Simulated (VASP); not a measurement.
# La (P6_3/mmc) in VASP: relaxation of cell and atoms with PBEsol

Aim: the relaxation of cell and atoms of La with PBEsol.

All numbers are computed with VASP 6.6.1; they aren't measurements. Logs are shortened: lines on timing, memory, paths and dates and some standing lists are left out, and cuts for length are marked.

### Step 1. The cell of the first run

It takes space group P6_3/mmc (No. 194, hexagonal). Conventional cell: a = 2.914 Å, b = 2.914 Å, c = 9.471 Å, α = 90.00°, β = 90.00°, γ = 120.00°. Within 3.8 Å of La (site symmetry -3m) lie 12 La at 2.90 to 2.91 Å. La (site symmetry -6m2) has 12 La at 2.90 to 2.91 Å within 3.8 Å.

### Step 2. Relaxation of cell and atoms, PBEsol, target pressure 75 GPa, at which the enthalpy is minimised

INCAR

```
PREC = Accurate
ENCUT = 600
EDIFF = 1E-6
ISMEAR = -1
SIGMA = 0.1
LREAL = False
LASPH = True
NELM = 100
ALGO = Normal
ISIF = 3
LWAVE = False
LCHARG = False
GGA = PS
IBRION = 2
NSW = 60
EDIFFG = -0.005
PSTRESS = 750.0
```

KPOINTS

```
regular mesh
0
Gamma
  12 12 4
```

POSCAR

```
La
1.0
    2.9140895721      0.0000000000      0.0000000000
   -1.4570447860      2.5236755983      0.0000000000
    0.0000000000      0.0000000000      9.4707911093
La
4
Direct
    0.0000000000      0.0000000000      0.0000000000
    0.0000000000      0.0000000000      0.5000000000
    0.3333333333      0.6666666667      0.2500000000
    0.6666666667      0.3333333333      0.7500000000
```

Potentials or basis: VASP PAW PBE potentials, release 64 (La).

Launch:

```bash
cat potpaw_PBE.64/La/POTCAR > POTCAR
mpirun -np 1 vasp_std > vasp.out
```

OUTCAR:

```text
PREC = Accurate
   ENCUT = 600
   EDIFF = 1E-6
   ISMEAR = -1
   LREAL = False
   LASPH = True
   NELM = 100
   ISIF = 3
   GGA = PS
   IBRION = 2
   NSW = 60
   EDIFFG = -0.005
   PSTRESS = 750.0

 ion  position               nearest neighbor table
   1  0.000  0.000  0.000-   3 2.90   4 2.90   3 2.90   4 2.90   4 2.90   3 2.90
   2  0.000  0.000  0.500-   3 2.90   4 2.90   3 2.90   4 2.90   4 2.90   3 2.90
   3  0.333  0.667  0.250-   1 2.90   2 2.90   1 2.90   2 2.90   1 2.90   2 2.90
   4  0.667  0.333  0.750-   1 2.90   2 2.90   1 2.90   2 2.90   1 2.90   2 2.90

  LATTYP: Found a hexagonal cell.
 ALAT       =     2.9140895721
 C/A-ratio  =     3.2500000000

  Lattice vectors:

 A1 = (   2.9140895721,   0.0000000000,   0.0000000000)
 A2 = (  -1.4570447860,   2.5236755983,   0.0000000000)
 A3 = (   0.0000000000,   0.0000000000,   9.4707911093)

Analysis of symmetry for initial positions (statically):
=====================================================================
 Subroutine PRICEL returns:
 Original cell was already a primitive cell.

 Routine SETGRP: Setting up the symmetry group for a
 hexagonal supercell.

 Subroutine GETGRP returns: Found 24 space group operations
 (whereof 12 operations were pure point group operations)
 out of a pool of 24 trial point group operations.

The static configuration has the point symmetry D_3d.
 The point group associated with its full space group is D_6h.

Analysis of symmetry for dynamics (positions and initial velocities):
=====================================================================
 Subroutine PRICEL returns:
 Original cell was already a primitive cell.

 Routine SETGRP: Setting up the symmetry group for a
 hexagonal supercell.

 Subroutine GETGRP returns: Found 24 space group operations
 (whereof 12 operations were pure point group operations)
 out of a pool of 24 trial point group operations.

The dynamic configuration has the point symmetry D_3d.
 The point group associated with its full space group is D_6h.

 Subroutine INISYM returns: Found 24 space group operations
 (whereof 12 operations are pure point group operations),
 and found     1 'primitive' translations

----------------------------------------------------------------------------------------

                                     Primitive cell

  volume of cell :      69.6503

  direct lattice vectors                    reciprocal lattice vectors
     2.914089572  0.000000000  0.000000000     0.343160351  0.198123721  0.000000000
    -1.457044786  2.523675598  0.000000000     0.000000000  0.396247442  0.000000000
     0.000000000  0.000000000  9.470791109     0.000000000  0.000000000  0.105587800

  length of vectors
     2.914089572  2.914089572  9.470791109     0.396247442  0.396247442  0.105587800

  position of ions in fractional coordinates (direct lattice)
     0.000000000  0.000000000  0.000000000
     0.000000000  0.000000000  0.500000000
     0.333333333  0.666666667  0.250000000
     0.666666667  0.333333333  0.750000000

  ion indices of the primitive-cell ions
   primitive index   ion index
                 1           1
                 2           2
                 3           3
                 4           4

----------------------------------------------------------------------------------------

 KPOINTS: regular mesh

Automatic generation of k-mesh.
 Grid dimensions read from file:
 generate k-points for:   12   12    4

 Generating k-lattice:

  Cartesian coordinates                     Fractional coordinates (reciprocal lattice)
     0.028596696  0.016510310  0.000000000     0.083333333  0.000000000  0.000000000
     0.000000000  0.033020620  0.000000000     0.000000000  0.083333333  0.000000000
     0.000000000  0.000000000  0.026396950     0.000000000  0.000000000  0.250000000

  Length of vectors
     0.033020620  0.033020620  0.026396950

  Shift w.r.t. Gamma in fractional coordinates (k-lattice)
     0.000000000  0.000000000  0.000000000

 Subroutine IBZKPT returns following result:
 ===========================================

 Found     57 irreducible k-points:

 Following reciprocal coordinates:
            Coordinates               Weight
  0.000000  0.000000  0.000000      1.000000
  0.083333 -0.000000  0.000000      6.000000
  0.166667 -0.000000  0.000000      6.000000
  0.250000 -0.000000  0.000000      6.000000
  0.333333  0.000000  0.000000      6.000000
  0.416667  0.000000  0.000000      6.000000
[... 16 lines left out ...]
  0.250000 -0.000000  0.250000     12.000000
  0.333333  0.000000  0.250000     12.000000
 [... further k-points ...]
   k-points           NKPTS =     57   k-points in BZ     NKDIM =     57   number of bands    NBANDS=     26
   number of dos      NEDOS =    301   number of ions     NIONS =      4
   total plane-waves  NPLWV =  46080
   dimension x,y,z NGX =    24 NGY =   24 NGZ =   80
   dimension x,y,z NGXF=    48 NGYF=   48 NGZF=  160
   ions per type =               4
   NGX,Y,Z   is equivalent  to a cutoff of  13.69, 13.69, 14.04 a.u.
   NGXF,Y,Z  is equivalent  to a cutoff of  27.38, 27.38, 28.09 a.u.
 SYSTEM =  unknown system
   PREC   = accura    normal or accurate (medium, high low for compatibility)
   ISTART =      0    job   : 0-new  1-cont  2-samecut
   ICHARG =      2    charge: 1-file 2-atom 10-const
   ISPIN  =      1    spin polarized calculation?
   LNONCOLLINEAR =      F non collinear calculations
   LSORBIT =      F    spin-orbit coupling
   LASPH  =      T    aspherical Exc in radial PAW
   ENCUT  =  600.0 eV  44.10 Ry    6.64 a.u.   5.82  5.82 18.92*2*pi/ulx,y,z
   NELM   =    100;   NELMIN=  2; NELMDL= -5     # of ELM steps
   EDIFF  = 0.1E-05   stopping-criterion for ELM
   LREAL  =      F    real-space projection
   EDIFFG = -.5E-02   stopping-criterion for IOM
   NSW    =     60    number of steps for IOM
   IBRION =      2    ionic relax: 0-MD 1-quasi-New 2-CG
   NFREE  =      1    steps in history (QN), initial steepest desc. (CG)
   ISIF   =      3    stress and relaxation
   ISYM   =      2    0-nonsym 1-usesym 2-fastsym
   POTIM  = 0.5000    time-step for ionic-motion
   TEBEG  =    0.0;   TEEND  =   0.0 temperature during run
   PSTRESS=  750.0 pullay stress
   NELECT =      44.0000    total number of electrons
   NUPDOWN=      -1.0000    fix difference up-down
   EMIN   =  10.00;   EMAX   =-10.00  energy-range for DOS
   EFERMI =   0.00;   METHOD = LEGACY
   ISMEAR =    -1;   SIGMA  =   0.10  broadening in eV -4-tet -1-fermi 0-gaus
   EFERMI_NEDOS =   21; number of points for ismear=-14 and -15
   IALGO  =     38    algorithm
   IMIX   =      4    mixing-type and parameters
     AMIX     =   0.40;   BMIX     =  1.00
     AMIX_MAG =   1.60;   BMIX_MAG =  1.00
  volume/ion in A,a.u.               =      17.41       117.51
  Fermi-wavevector in a.u.,A,eV,Ry     =   1.404704  2.654506 26.846926  1.973193
  Thomas-Fermi vector in A             =   2.527239
   LORBIT       =      0    0 simple, 1 ext, 2 COOP (PROOUT), +10 PAW based schemes
   GGA     = PS    functional components
   LHFCALC =     F    Hartree Fock is set to
   AEXX    =    0.0000 exact exchange contribution
   IVDW    =     0    specifies the selected vdW correction
   LEPSILON=     F    determine dielectric tensor
   LRPA    =     F    only Hartree local field effects (RPA)
 conjugate gradient relaxation of ions
 non-spin polarized calculation
  energy-cutoff  :      600.00
  volume of cell :       69.65
 maximum number of plane-waves:      2348
 NGX is ok and might be reduce to    24

--------------------------------------- Ionic step        1  -------------------------------------------

 number of electron      44.0000000 magnetization

 Free energy of the ion-electron system (eV)
  ---------------------------------------------------
  ext. energy  EPLUGINS =         0.00000000
  ---------------------------------------------------
  free energy    TOTEN  =       -14.25848392 eV

  energy without entropy =      -14.12366695  energy(sigma->0) =      -14.19107543

------------------------ aborting loop because EDIFF is reached ----------------------------------------

  FORCE on cell =-STRESS in cart. coord.  units (eV):
  Direction    XX          YY          ZZ          XY          YZ          ZX
  --------------------------------------------------------------------------------------
  -------------------------------------------------------------------------------------
  Total       28.7870157     28.7870157     29.9694596      0.0000000     -0.0000000      0.0000000
  in kB      662.1929363    662.1929363    689.3929075      0.0000000     -0.0000000      0.0000000
  external PRESSURE =     -78.7404066 kB  Pullay stress =     750.0000000 kB

 VOLUME and BASIS-vectors are now :
 -----------------------------------------------------------------------------
  energy-cutoff  :      600.00
  volume of cell :       69.65
      direct lattice vectors                 reciprocal lattice vectors
     2.914089572  0.000000000  0.000000000     0.343160351  0.198123721  0.000000000
    -1.457044786  2.523675598  0.000000000     0.000000000  0.396247442  0.000000000
     0.000000000  0.000000000  9.470791109     0.000000000  0.000000000  0.105587800
[... 210 lines left out ...]
  FREE ENERGIE OF THE ION-ELECTRON SYSTEM (eV)
  ---------------------------------------------------
  free  energy   TOTEN  =       -13.4802261299 eV

  energy  without entropy=      -13.3488891589  energy(sigma->0) =      -13.41455764

  enthalpy is  TOTEN    =        18.2958738663 eV   P V=       31.7760999962

--------------------------------------- Ionic step        7  -------------------------------------------

 number of electron      43.9999996 magnetization

 Free energy of the ion-electron system (eV)
  ---------------------------------------------------
  ext. energy  EPLUGINS =         0.00000000
  ---------------------------------------------------
  free energy    TOTEN  =       -13.48000287 eV

  energy without entropy =      -13.34873771  energy(sigma->0) =      -13.41437029

 E-fermi :  18.5221     XC(G=0): -13.3707

 val. band max:       18.5105146626   @ k =   0.0000   0.0000   0.2500
 cond. band min:      18.5231248140   @ k =   0.0833   0.0833   0.2500
 fundamental gap:      0.0126101515
 Fermi energy:        18.5221046086

 k-point     1 :       0.0000    0.0000    0.0000
  band No.  band energies     occupation
      1     -16.0457      2.00000
      2     -15.0079      2.00000
      3     -14.9868      2.00000
      4     -13.5417      2.00000
      5      -2.4659      2.00000
      6       1.4404      2.00000
[... 18 lines left out ...]
     25      19.8933      0.00000
     26      19.9490      0.00000
[... 644 lines left out ...]
      4     -12.7456      2.00000
      5      -1.0941      2.00000
      6      -0.6727      2.00000
[... 18 lines left out ...]
     25      20.0329      0.00000
     26      20.4292      0.00000

 [... further k-points ...]

------------------------ aborting loop because EDIFF is reached ----------------------------------------

  FORCE on cell =-STRESS in cart. coord.  units (eV):
  Direction    XX          YY          ZZ          XY          YZ          ZX
  --------------------------------------------------------------------------------------
  -------------------------------------------------------------------------------------
  Total       31.7852878     31.7852878     31.7748896      0.0000000      0.0000000      0.0000000
  in kB      750.2221057    750.2221056    749.9766800      0.0000000      0.0000000      0.0000000
  external PRESSURE =       0.1402971 kB  Pullay stress =     750.0000000 kB

 VOLUME and BASIS-vectors are now :
 -----------------------------------------------------------------------------
  energy-cutoff  :      600.00
  volume of cell :       67.88
      direct lattice vectors                 reciprocal lattice vectors
     2.876236891  0.000000000 -0.000000000     0.347676509  0.200731126 -0.000000000
    -1.438118445  2.490894214  0.000000000    -0.000000000  0.401462252  0.000000000
     0.000000000 -0.000000000  9.474732066     0.000000000  0.000000000  0.105543882

 POSITION                                       TOTAL-FORCE (eV/Angst)
 -----------------------------------------------------------------------------------
     -1.43812      2.49089      0.00000        -0.000000      0.000000     -0.000000
     -1.43812      2.49089      4.73737        -0.000000      0.000000     -0.000000
     -0.00000      1.66060      2.36868        -0.000000     -0.000000      0.000000
      1.43812      0.83030      7.10605         0.000000      0.000000     -0.000000
 -----------------------------------------------------------------------------------
    total drift:                               -0.000000      0.000000      0.000000

  FREE ENERGIE OF THE ION-ELECTRON SYSTEM (eV)
  ---------------------------------------------------
  free  energy   TOTEN  =       -13.4800028661 eV

  energy  without entropy=      -13.3487377124  energy(sigma->0) =      -13.41437029

  enthalpy is  TOTEN    =        18.2958747835 eV   P V=       31.7758776496

 reached required accuracy - stopping structural energy minimisation
```

Run time: 5.9 min. Hardware: 1 thread of Intel Xeon 6975P-C (Granite Rapids), shared host; peak memory 0.28 GiB.

What came out:

```yaml
Free_energy: -13.4800 eV
Relaxed_volume: 16.97 Å³/atom
Relaxed_cell: a = 2.876 Å, b = 2.876 Å, c = 9.475 Å, α = 90.00°, β = 90.00°, γ = 120.00°
Space_group_after_relaxing_to_0.1_Å: P6_3/mmc (No. 194)
Energy_change_on_relaxing_the_run_minimises_the_enthalpy: +194.6 meV/atom
Ionic_steps: 7
Pressure_after_relaxing: 75.0 GPa
Band_gap_on_the_k_mesh: zero (bands 22 and 23 overlap by 2.68 eV)
```

The path:
```tsv
step	energy change (eV)	largest force (eV/Å)	pressure (GPa)	volume (Å³)
1	0.0000	0.0000	67.13	69.65
2	4.5892	0.0000	115.62	61.37
3	0.7400	0.0000	74.86	67.97
4	0.7729	0.0000	75.19	67.90
5	0.7826	0.0000	74.98	67.87
6	0.7783	0.0000	75.01	67.88
7	0.7785	0.0000	75.01	67.88
```

Final structure:
```cif
data_structure
_symmetry_space_group_name_H-M 'P 1'
_symmetry_Int_Tables_number 1
_cell_length_a 2.8762
_cell_length_b 2.8762
_cell_length_c 9.4747
_cell_angle_alpha 90.000
_cell_angle_beta 90.000
_cell_angle_gamma 120.000
_cell_volume 67.88
loop_
_atom_site_label
_atom_site_type_symbol
_atom_site_fract_x
_atom_site_fract_y
_atom_site_fract_z
_atom_site_occupancy
La1 La 0.00000 0.00000 0.00000 1
La2 La 0.00000 0.00000 0.50000 1
La3 La 0.33333 0.66667 0.25000 1
La4 La 0.66667 0.33333 0.75000 1
```

Caveat: the cell is relaxed towards a set pressure, so the run minimises the enthalpy, not the energy; the PAW data sets were made with another functional, which shifts forces and pressure a little; spin-orbit coupling is left out, which moves the levels of the heavy elements.
